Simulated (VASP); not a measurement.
# Mg2Si (Fm-3m) in VASP: settings compared

The runs below take Mg2Si through single point, with PBE, LDA.

Everything below comes from runs of VASP 6.6.1. Logs are shortened: lines on timing, memory, paths and dates and some standing lists are left out, and cuts for length are marked.

## 1. The cell of the first run

The structure is cubic, space group Fm-3m (No. 225). The conventional cell has a = 6.338 Å, b = 6.338 Å, c = 6.338 Å, α = 90.00°, β = 90.00°, γ = 90.00°. Within 3.6 Å of Mg (site symmetry -43m) lie 4 Si at 2.74 Å and 6 Mg at 3.17 Å. Si (site symmetry m-3m) has 8 Mg at 2.74 Å within 3.6 Å.

## 2. Single point, PBE

The input, INCAR:

```
SYSTEM = Mg2Si
PREC = Accurate
ENCUT = 600
EDIFF = 1E-6
ISMEAR = -1
SIGMA = 0.05
LREAL = .False.
LASPH = .True.
NELM = 120
ALGO = Normal
ISIF = 2
LWAVE = .False.
LCHARG = .True.
GGA = PE
LELF = .True.
LVHAR = .True.
NBANDS = 11
GGA_COMPAT = .False.
```

The input, KPOINTS:

```
regular mesh
0
Gamma
  6 6 6
  0 0 0
```

The input, POSCAR:

```
Mg2Si
1.0
    0.0000000000      3.1689705500      3.1689705500
    3.1689705500      0.0000000000      3.1689705500
    3.1689705500      3.1689705500      0.0000000000
Mg Si
2 1
Direct
    0.2500000000      0.2500000000      0.2500000000
    0.7500000000      0.7500000000      0.7500000000
    0.0000000000      0.0000000000      0.0000000000
```

Potentials or basis: VASP PAW PBE potentials, release 64 (Mg, Si).

Run with:

```console
$ cat potpaw_PBE.64/Mg/POTCAR potpaw_PBE.64/Si/POTCAR > POTCAR
$ mpirun -np 1 vasp_std > vasp.out
```

OUTCAR:

```text
SYSTEM = Mg2Si
   PREC = Accurate
   ENCUT = 600
   EDIFF = 1E-6
   ISMEAR = -1
   LREAL = .False.
   LASPH = .True.
   NELM = 120
   ISIF = 2
   GGA = PE

 ion  position               nearest neighbor table
   1  0.250  0.250  0.250-   3 2.74   3 2.74   3 2.74   3 2.74   2 3.17   2 3.17   2 3.17   2 3.17
                             2 3.17   2 3.17
   2  0.750  0.750  0.750-   3 2.74   3 2.74   3 2.74   3 2.74   1 3.17   1 3.17   1 3.17   1 3.17
                             1 3.17   1 3.17
   3  0.000  0.000  0.000-   2 2.74   2 2.74   2 2.74   1 2.74   1 2.74   1 2.74   2 2.74   1 2.74

  LATTYP: Found a face centered cubic cell.
 ALAT       =     6.3379411000

  Lattice vectors:

 A1 = (   0.0000000000,   3.1689705500,   3.1689705500)
 A2 = (   3.1689705500,   0.0000000000,   3.1689705500)
 A3 = (   3.1689705500,   3.1689705500,   0.0000000000)

Analysis of symmetry for initial positions (statically):
=====================================================================
 Subroutine PRICEL returns:
 Original cell was already a primitive cell.

 Routine SETGRP: Setting up the symmetry group for a
 face centered cubic supercell.

 Subroutine GETGRP returns: Found 48 space group operations
 (whereof 48 operations were pure point group operations)
 out of a pool of 48 trial point group operations.

The static configuration has the point symmetry O_h .

Analysis of symmetry for dynamics (positions and initial velocities):
=====================================================================
 Subroutine PRICEL returns:
 Original cell was already a primitive cell.

 Routine SETGRP: Setting up the symmetry group for a
 face centered cubic supercell.

 Subroutine GETGRP returns: Found 48 space group operations
 (whereof 48 operations were pure point group operations)
 out of a pool of 48 trial point group operations.

The dynamic configuration has the point symmetry O_h .

 Subroutine INISYM returns: Found 48 space group operations
 (whereof 48 operations are pure point group operations),
 and found     1 'primitive' translations

----------------------------------------------------------------------------------------

                                     Primitive cell

  volume of cell :      63.6480

  direct lattice vectors                    reciprocal lattice vectors
     0.000000000  3.168970550  3.168970550    -0.157779945  0.157779945  0.157779945
     3.168970550  0.000000000  3.168970550     0.157779945 -0.157779945  0.157779945
     3.168970550  3.168970550  0.000000000     0.157779945  0.157779945 -0.157779945

  length of vectors
     4.481601131  4.481601131  4.481601131     0.273282882  0.273282882  0.273282882

  position of ions in fractional coordinates (direct lattice)
     0.250000000  0.250000000  0.250000000
     0.750000000  0.750000000  0.750000000
     0.000000000  0.000000000  0.000000000

  ion indices of the primitive-cell ions
   primitive index   ion index
                 1           1
                 2           2
                 3           3

----------------------------------------------------------------------------------------

 KPOINTS: regular mesh

Automatic generation of k-mesh.
 Grid dimensions read from file:
 generate k-points for:    6    6    6

 Generating k-lattice:

  Cartesian coordinates                     Fractional coordinates (reciprocal lattice)
    -0.026296658  0.026296658  0.026296658     0.166666667  0.000000000  0.000000000
     0.026296658 -0.026296658  0.026296658     0.000000000  0.166666667  0.000000000
     0.026296658  0.026296658 -0.026296658     0.000000000  0.000000000  0.166666667

  Length of vectors
     0.045547147  0.045547147  0.045547147

  Shift w.r.t. Gamma in fractional coordinates (k-lattice)
     0.000000000  0.000000000  0.000000000

 Subroutine IBZKPT returns following result:
 ===========================================

 Found     16 irreducible k-points:

 Following reciprocal coordinates:
            Coordinates               Weight
  0.000000  0.000000  0.000000      1.000000
  0.166667  0.000000  0.000000      8.000000
  0.333333  0.000000  0.000000      8.000000
  0.500000  0.000000  0.000000      4.000000
  0.166667  0.166667  0.000000      6.000000
  0.333333  0.166667  0.000000     24.000000
[... 8 lines left out ...]
 -0.333333  0.333333  0.166667     24.000000
 -0.333333  0.500000  0.166667     12.000000
   k-points           NKPTS =     16   k-points in BZ     NKDIM =     16   number of bands    NBANDS=     11
   number of dos      NEDOS =    301   number of ions     NIONS =      3
   total plane-waves  NPLWV =  46656
   dimension x,y,z NGX =    36 NGY =   36 NGZ =   36
   dimension x,y,z NGXF=    72 NGYF=   72 NGZF=   72
   ions per type =               2   1
   NGX,Y,Z   is equivalent  to a cutoff of  13.35, 13.35, 13.35 a.u.
   NGXF,Y,Z  is equivalent  to a cutoff of  26.71, 26.71, 26.71 a.u.
 SYSTEM =  Mg2Si
   PREC   = accura    normal or accurate (medium, high low for compatibility)
   ISTART =      0    job   : 0-new  1-cont  2-samecut
   ICHARG =      2    charge: 1-file 2-atom 10-const
   ISPIN  =      1    spin polarized calculation?
   LNONCOLLINEAR =      F non collinear calculations
   LSORBIT =      F    spin-orbit coupling
   LASPH  =      T    aspherical Exc in radial PAW
   ENCUT  =  600.0 eV  44.10 Ry    6.64 a.u.   8.95  8.95  8.95*2*pi/ulx,y,z
   NELM   =    120;   NELMIN=  2; NELMDL= -5     # of ELM steps
   EDIFF  = 0.1E-05   stopping-criterion for ELM
   LREAL  =      F    real-space projection
   EDIFFG = 0.1E-04   stopping-criterion for IOM
   NSW    =      0    number of steps for IOM
   IBRION =     -1    ionic relax: 0-MD 1-quasi-New 2-CG
   NFREE  =      0    steps in history (QN), initial steepest desc. (CG)
   ISIF   =      2    stress and relaxation
   ISYM   =      2    0-nonsym 1-usesym 2-fastsym
   POTIM  = 0.5000    time-step for ionic-motion
   TEBEG  =    0.0;   TEEND  =   0.0 temperature during run
   PSTRESS=    0.0 pullay stress
   NELECT =       8.0000    total number of electrons
   NUPDOWN=      -1.0000    fix difference up-down
   EMIN   =  10.00;   EMAX   =-10.00  energy-range for DOS
   EFERMI =   0.00;   METHOD = LEGACY
   ISMEAR =    -1;   SIGMA  =   0.05  broadening in eV -4-tet -1-fermi 0-gaus
   EFERMI_NEDOS =   21; number of points for ismear=-14 and -15
   IALGO  =     38    algorithm
   IMIX   =      4    mixing-type and parameters
     AMIX     =   0.40;   BMIX     =  1.00
     AMIX_MAG =   1.60;   BMIX_MAG =  1.00
  volume/ion in A,a.u.               =      21.22       143.17
  Fermi-wavevector in a.u.,A,eV,Ry     =   0.820056  1.549680  9.149798  0.672491
  Thomas-Fermi vector in A             =   1.930970
   LORBIT       =      0    0 simple, 1 ext, 2 COOP (PROOUT), +10 PAW based schemes
   GGA     = PE    functional components
   LHFCALC =     F    Hartree Fock is set to
   AEXX    =    0.0000 exact exchange contribution
   IVDW    =     0    specifies the selected vdW correction
   LEPSILON=     F    determine dielectric tensor
   LRPA    =     F    only Hartree local field effects (RPA)
 non-spin polarized calculation
  energy-cutoff  :      600.00
  volume of cell :       63.65
 maximum number of plane-waves:      2158
   NGX = 17   NGY = 17   NGZ = 17

 number of electron       8.0000000 magnetization

 Free energy of the ion-electron system (eV)
  ---------------------------------------------------
  ext. energy  EPLUGINS =         0.00000000
  ---------------------------------------------------
  free energy    TOTEN  =        -8.89524362 eV

  energy without entropy =       -8.89409214  energy(sigma->0) =       -8.89466788

 E-fermi :   3.7391     XC(G=0):  -8.8081

 val. band max:        3.6404900376   @ k =   0.0000   0.0000   0.0000
 cond. band min:       3.8353288599   @ k =   0.5000   0.5000   0.0000
 fundamental gap:      0.1948388223
 Fermi energy:         3.7391259946

 k-point     1 :       0.0000    0.0000    0.0000
  band No.  band energies     occupation
      1      -5.4982      2.00000
      2       3.6405      1.75581
      3       3.6405      1.75581
      4       3.6405      1.75581
      5       5.5525      0.00000
      6       6.2123      0.00000
      7       6.2123      0.00000
      8       6.2123      0.00000
      9       9.2870      0.00000
     10       9.2870      0.00000
     11      10.1741      0.00000

 k-point     2 :       0.1667    0.0000    0.0000
  band No.  band energies     occupation
      1      -5.2496      2.00000
      2       1.9339      2.00000
      3       3.3925      1.99805
      4       3.3925      1.99805
      5       5.5860      0.00000
      6       6.6173      0.00000
      7       6.6173      0.00000
      8       7.4866      0.00000
      9       8.5356      0.00000
     10       8.5356      0.00000
     11      10.2153      0.00000

 k-point     3 :       0.3333    0.0000    0.0000
  band No.  band energies     occupation
      1      -4.5862      2.00000
      2      -0.1218      2.00000
      3       3.0599      2.00000
      4       3.0599      2.00000
      5       5.1035      0.00000
      6       6.4587      0.00000
      7       6.4587      0.00000
      8       8.8688      0.00000
      9       9.4260      0.00000
     10       9.4260      0.00000
     11      10.2793      0.00000

 k-point     4 :       0.5000    0.0000    0.0000
  band No.  band energies     occupation
      1      -4.0609      2.00000
      2      -1.1377      2.00000
      3       2.9368      2.00000
      4       2.9368      2.00000
      5       4.9222      0.00000
      6       6.1934      0.00000
      7       6.1934      0.00000
      8       8.6629      0.00000
      9      11.6495      0.00000
     10      11.6495      0.00000
     11      11.8802      0.00000

 k-point     5 :       0.1667    0.1667    0.0000
  band No.  band energies     occupation
      1      -5.1660      2.00000
      2       2.1787      2.00000
      3       2.8717      2.00000
      4       2.8717      2.00000
      5       5.4173      0.00000
      6       6.4046      0.00000
      7       7.4350      0.00000
      8       7.4350      0.00000
      9       7.9350      0.00000
     10       9.6919      0.00000
     11      11.6091      0.00000
[... 99 lines left out ...]
 k-point    13 :       0.5000    0.5000    0.0000
  band No.  band energies     occupation
      1      -3.4988      2.00000
      2      -0.8069      2.00000
      3       1.6873      2.00000
      4       1.6873      2.00000
      5       3.8353      0.25482
      6       4.0551      0.00359
      7      11.6021      0.00000
      8      11.6021      0.00000
      9      12.0618      0.00000
     10      12.0618      0.00000
     11      12.5398      0.00000

 k-point    14 :       0.5000    0.3333    0.1667
  band No.  band energies     occupation
      1      -4.0548      2.00000
      2       0.0025      2.00000
      3       0.9886      2.00000
      4       2.0476      2.00000
      5       5.8761      0.00000
      6       6.0917      0.00000
      7       6.9268      0.00000
      8       9.3892      0.00000
      9       9.8582      0.00000
     10      11.4519      0.00000
     11      13.0366      0.00000

 k-point    15 :      -0.3333    0.3333    0.1667
  band No.  band energies     occupation
      1      -3.6384      2.00000
      2      -0.4682      2.00000
      3       0.5647      2.00000
      4       1.6717      2.00000
      5       5.9155      0.00000
      6       6.4209      0.00000
      7       8.0554      0.00000
      8       8.6146      0.00000
      9       9.5973      0.00000
     10      11.7688      0.00000
     11      12.7118      0.00000

 k-point    16 :      -0.3333    0.5000    0.1667
  band No.  band energies     occupation
      1      -3.4623      2.00000
      2      -0.4298      2.00000
      3       0.6378      2.00000
      4       1.1067      2.00000
      5       5.3797      0.00000
      6       5.7789      0.00000
      7       8.6968      0.00000
      8       8.8238      0.00000
      9      11.8581      0.00000
     10      12.1058      0.00000
     11      12.3997      0.00000

------------------------ aborting loop because EDIFF is reached ----------------------------------------

  FORCE on cell =-STRESS in cart. coord.  units (eV):
  Direction    XX          YY          ZZ          XY          YZ          ZX
  --------------------------------------------------------------------------------------
  -------------------------------------------------------------------------------------
  Total        0.2180887      0.2180887      0.2180887      0.0000000      0.0000000      0.0000000
  in kB        5.4898326      5.4898326      5.4898326      0.0000000      0.0000000      0.0000000
  external PRESSURE =       5.4898326 kB  Pullay stress =       0.0000000 kB

 VOLUME and BASIS-vectors are now :
 -----------------------------------------------------------------------------
  energy-cutoff  :      600.00
  volume of cell :       63.65
      direct lattice vectors                 reciprocal lattice vectors
     0.000000000  3.168970550  3.168970550    -0.157779945  0.157779945  0.157779945
     3.168970550  0.000000000  3.168970550     0.157779945 -0.157779945  0.157779945
     3.168970550  3.168970550  0.000000000     0.157779945  0.157779945 -0.157779945

 POSITION                                       TOTAL-FORCE (eV/Angst)
 -----------------------------------------------------------------------------------
      1.58449      1.58449      1.58449        -0.000000     -0.000000     -0.000000
      4.75346      4.75346      4.75346         0.000000      0.000000      0.000000
      0.00000      0.00000      0.00000         0.000000     -0.000000     -0.000000
 -----------------------------------------------------------------------------------
    total drift:                               -0.000000     -0.000000     -0.000000

  FREE ENERGIE OF THE ION-ELECTRON SYSTEM (eV)
  ---------------------------------------------------
  free  energy   TOTEN  =        -8.8952436154 eV

  energy  without entropy=       -8.8940921405  energy(sigma->0) =       -8.89466788
```

Run time: 17 s. Hardware: 1 thread of Intel Xeon 8259CL, shared host; peak memory 0.21 GiB.

What came out:

| Item | Value |
| --- | --- |
| Free energy | -8.8952 eV |
| Pressure | 0.5 GPa |
| Band gap on the k mesh | 0.19 eV (least direct gap 1.91 eV) |

Caveat: semilocal functionals underestimate gaps, and a narrow one can read as zero. A k mesh can miss the band edges.

## 3. Single point, LDA

The input, INCAR:

```
SYSTEM = Mg2Si
PREC = Accurate
ENCUT = 600
EDIFF = 1E-6
ISMEAR = 0
SIGMA = 0.01
LREAL = .False.
LASPH = .True.
NELM = 120
ALGO = Normal
ISIF = 2
LWAVE = .False.
LCHARG = .False.
GGA = CA
NBANDS = 11
GGA_COMPAT = .False.
```

KPOINTS is that of step 2.

POSCAR is that of step 2.

Potentials or basis: VASP PAW LDA potentials, release 64 (Mg, Si).

Run with:

```console
$ cat potpaw_LDA.64/Mg/POTCAR potpaw_LDA.64/Si/POTCAR > POTCAR
$ mpirun -np 1 vasp_std > vasp.out
```

Wall time 9 s (1 thread of Intel Xeon 8259CL, shared host); peak memory 0.17 GiB.

It converged, with:

```yaml
Free_energy: -10.0906 eV
Pressure: -2.3 GPa
Band_gap_on_the_k_mesh: 0.15 eV (least direct gap 1.78 eV)
```

Levels at points of the mesh, in eV from the valence-band top:
```
           k point  band 1  band 2  band 3  band 4  band 5  band 6  band 7  band 8
(0.00, 0.00, 0.00)   -9.15    0.00    0.00    0.00    1.78    2.51    2.51    2.51
(0.50, 0.00, 0.00)   -7.71   -4.81   -0.71   -0.71    1.16    2.51    2.51    4.93
(0.50, 0.50, 0.00)   -7.14   -4.49   -1.96   -1.96    0.15    0.31    7.85    7.85
```

Caveat: semilocal functionals underestimate gaps, and a narrow one can read as zero. A k mesh can miss the band edges.

## 4. Single point, PBE

The input, INCAR:

```
ALGO = Normal
EDIFF = 1E-6
ENCUT = 600
GGA = PE
GGA_COMPAT = F
ISIF = 2
ISMEAR = 0
LASPH = T
LCHARG = F
LREAL = F
LWAVE = F
NBANDS = 11
NELM = 120
PREC = Accurate
SIGMA = 0.001
```

The input, KPOINTS:

```
k-points
0
Gamma
  6 6 6
```

POSCAR is that of step 3.

Potentials or basis: VASP PAW PBE potentials, release 64 (Mg, Si).

Run with:

```console
$ cat potpaw_PBE.64/Mg/POTCAR potpaw_PBE.64/Si/POTCAR > POTCAR
$ mpirun -np 1 vasp_std > vasp.out
```

Run time: 12 s. Hardware: 1 thread of Intel Xeon 8259CL, shared host; peak memory 0.2 GiB.

Results (log left out):

```yaml
Free_energy: -8.8949 eV
Pressure: 0.6 GPa
Band_gap_on_the_k_mesh: 0.19 eV (least direct gap 1.91 eV)
```

Levels at points of the mesh, in eV from the valence-band top:
| k point | band 1 | band 2 | band 3 | band 4 | band 5 | band 6 | band 7 | band 8 | band 9 |
| --- | --- | --- | --- | --- | --- | --- | --- | --- | --- |
| (0.00, 0.00, 0.00) | -9.14 | 0.00 | 0.00 | 0.00 | 1.91 | 2.57 | 2.57 | 2.57 | 5.65 |
| (0.50, 0.00, 0.00) | -7.70 | -4.78 | -0.70 | -0.70 | 1.28 | 2.55 | 2.55 | 5.02 | 8.01 |
| (0.50, 0.50, 0.00) | -7.14 | -4.45 | -1.95 | -1.95 | 0.19 | 0.41 | 7.96 | 7.96 | 8.42 |

Caveat: semilocal functionals underestimate gaps, and a narrow one can read as zero.

## 5. The runs side by side

| level | potentials or basis | smearing | gap on the mesh (eV) | pressure (GPa) |
| --- | --- | --- | --- | --- |
| PBE | VASP PAW PBE potentials, release 64 (Mg, Si) | fermi-dirac 0.05 eV | 0.19 | 0.5 |
| LDA | VASP PAW LDA potentials, release 64 (Mg, Si) | gaussian 0.01 eV | 0.15 | -2.3 |
| PBE | VASP PAW PBE potentials, release 64 (Mg, Si) | gaussian 0.001 eV | 0.19 | 0.6 |

Alike in all rows: task single point; no spin polarisation; cell as given; k mesh 6 × 6 × 6; cutoff (eV) 600.

Caveats: semilocal functionals underestimate gaps, and a narrow one can read as zero.

Absolute energies hang on the potentials; compare differences alone.
